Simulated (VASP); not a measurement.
A run of VASP 6.6.1 is set up as follows.

Contents of INCAR:

```
ALGO = Normal
EDIFF = 1E-6
ENCUT = 600
GGA = PE
GGA_COMPAT = F
ISIF = 2
ISMEAR = 0
LASPH = T
LCHARG = F
LREAL = F
LWAVE = F
NBANDS = 20
NELM = 120
PREC = Accurate
SIGMA = 0.2
```

KPOINTS

```
k-points
0
Gamma
  5 5 3
```

File POSCAR:

```
Be3ZnSe
1.0
    2.5402815968     -2.6029443796      0.0000000000
    2.5402815968      2.6029443796      0.0000000000
    0.0000000000      0.0000000000      8.3814448958
Be Zn Se
3 1 1
Direct
    0.0000000000      0.0000000000      0.7416911447
    0.0000000000      0.0000000000      0.2583088553
    0.0000000000      0.0000000000      0.5000000000
    0.5000000000      0.5000000000      0.0000000000
    0.0000000000      0.0000000000      0.0000000000
```

Potentials or basis: VASP PAW PBE potentials, release 64 (Be, Zn, Se).

Launch:

```sh
$ cat potpaw_PBE.64/Be/POTCAR potpaw_PBE.64/Zn/POTCAR potpaw_PBE.64/Se/POTCAR > POTCAR
$ mpirun -np 1 vasp_std > vasp.out
```

Predict the pressure.

0.3 GPa.

Predict the largest force.

0.008 eV/Å.

What does it give for the band gap on the k mesh?

Zero (bands 12 and 13 overlap by 1.35 eV).

Stress tensor (GPa, compression positive):
```
0.89 0.00 0.00
0.00 0.00 0.00
0.00 0.00 0.02
```

Cost: the PBE single point behind this (5 atoms in its input) needed 39 s (wall time) on one MPI rank of Intel Xeon 8481C. The host was shared with other jobs.
